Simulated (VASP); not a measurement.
Write the native input for VASP 6.6.1 that does the following.

```
Task                   : single point
Functional             : PBE
Potentials or basis    : VASP PAW PBE potentials, release 64 (Ba_sv, H)
Cutoff                 : 520 eV
k mesh                 : 12 × 12 × 6
Occupations            : gaussian, width 0.1 eV
Spin                   : no spin polarisation
Dipole correction      : no
Further INCAR settings : ALGO = Normal; EDIFF = 1e-07; NBANDS = 18
```

The structure of Ba2H lies in POSCAR:

```
Ba2H
1.0
    4.2992314010      0.0000000000      0.0000000000
   -2.1496157005      3.7232436101      0.0000000000
    0.0000000000      0.0000000000      6.9837620347
Ba H
2 1
Direct
    0.3333333333      0.6666666667      0.2315442060
    0.6666666667      0.3333333333      0.7684557940
    0.0000000000      0.0000000000      0.0000000000
```

One way to write it, as run:

INCAR

```
PREC     = Accurate       # precision mode
ENCUT    = 520            # plane-wave cutoff, eV
EDIFF    = 1E-7           # SCF threshold, eV
ISMEAR   = 0              # smearing method
SIGMA    = 0.1            # smearing width, eV
LREAL    = F              # projectors in reciprocal space
LASPH    = T              # aspherical terms in the spheres
NELM     = 80             # most SCF steps
ALGO     = Normal         # electronic algorithm
ISIF     = 2              # what is computed and relaxed
LWAVE    = F              # write WAVECAR
LCHARG   = F              # write CHGCAR
GGA      = PE             # functional
NBANDS   = 18             # bands
```

KPOINTS

```
Automatic mesh
0
Gamma
  12 12 6
```

Potentials or basis: VASP PAW PBE potentials, release 64 (Ba_sv, H).

Command:

```console
$ cat potpaw_PBE.64/Ba_sv/POTCAR potpaw_PBE.64/H/POTCAR > POTCAR
$ mpirun -np 1 vasp_std > vasp.out
```

It gave:

```yaml
Pressure: 0.2 GPa
Largest_force: 0.046 eV/Å
Band_gap_on_the_k_mesh: zero (an odd number of electrons rules out a gap without spin polarisation)
```

Caveat: spin-orbit coupling is left out, which moves the levels of the heavy elements.

Run time: 2.4 min on 1 thread of Intel(R) Xeon(R) Platinum 8259CL CPU @ 2.50GHz (Skylake/Cascade Lake), with other jobs on the host, peak memory 0.34 GiB.
